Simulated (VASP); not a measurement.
Write the native input for VASP 6.6.1 that does the following.

- Task: relaxation of shape and atoms at fixed volume
- Functional: PBE
- Potentials or basis: VASP PAW PBE potentials, release 64 (Al, O)
- Cutoff: 600 eV
- k mesh: 6 × 6 × 6
- Occupations: gaussian, width 0.02 eV
- Spin: no spin polarisation
- Dipole correction: no
- Further INCAR settings: ALGO = Normal; EDIFF = 1e-06; IBRION = 2; EDIFFG = -0.01; NSW = 50; ISIF = 4

The structure of Al2O3 lies in POSCAR:

```
Al2O3
1.0
    2.4802441609      1.4319696339      4.5219855409
   -2.4802441609      1.4319696339      4.5219855409
    0.0000000000     -2.8639392680      4.5219855408
Al O
4 6
Direct
    0.3522393053      0.3522393053      0.3522393053
    0.1477606947      0.1477606947      0.1477606947
    0.6477606947      0.6477606947      0.6477606947
    0.8522393053      0.8522393053      0.8522393053
    0.5556666352      0.9443333648      0.2500000000
    0.2500000000      0.5556666352      0.9443333648
    0.9443333648      0.2500000000      0.5556666352
    0.4443333648      0.0556666352      0.7500000000
    0.7500000000      0.4443333648      0.0556666352
    0.0556666352      0.7500000000      0.4443333648
```

The input as run:

INCAR

```
PREC = Accurate
ENCUT = 600
EDIFF = 1E-6
ISMEAR = 0
SIGMA = 0.02
LREAL = False
LASPH = True
NELM = 60
ALGO = Normal
ISIF = 4
LWAVE = False
LCHARG = False
GGA = PE
IBRION = 2
NSW = 50
EDIFFG = -0.01
```

KPOINTS

```
regular mesh
0
Gamma
  6 6 6
```

Potentials or basis: VASP PAW PBE potentials, release 64 (Al, O).

Command:

```sh
$ cat potpaw_PBE.64/Al/POTCAR potpaw_PBE.64/O/POTCAR > POTCAR
$ mpirun -np 1 vasp_std > vasp.out
```

It gave:

The energy gained by relaxing is 0.0 meV/atom, the ionic steps are 2 and the pressure after relaxing is -18.5 GPa. The band gap on the k mesh is 4.72 eV.

Wall time 2.7 min on 1 thread of Intel(R) Xeon(R) Platinum 8488C (Sapphire Rapids) (shared host), peak memory 0.36 GiB.
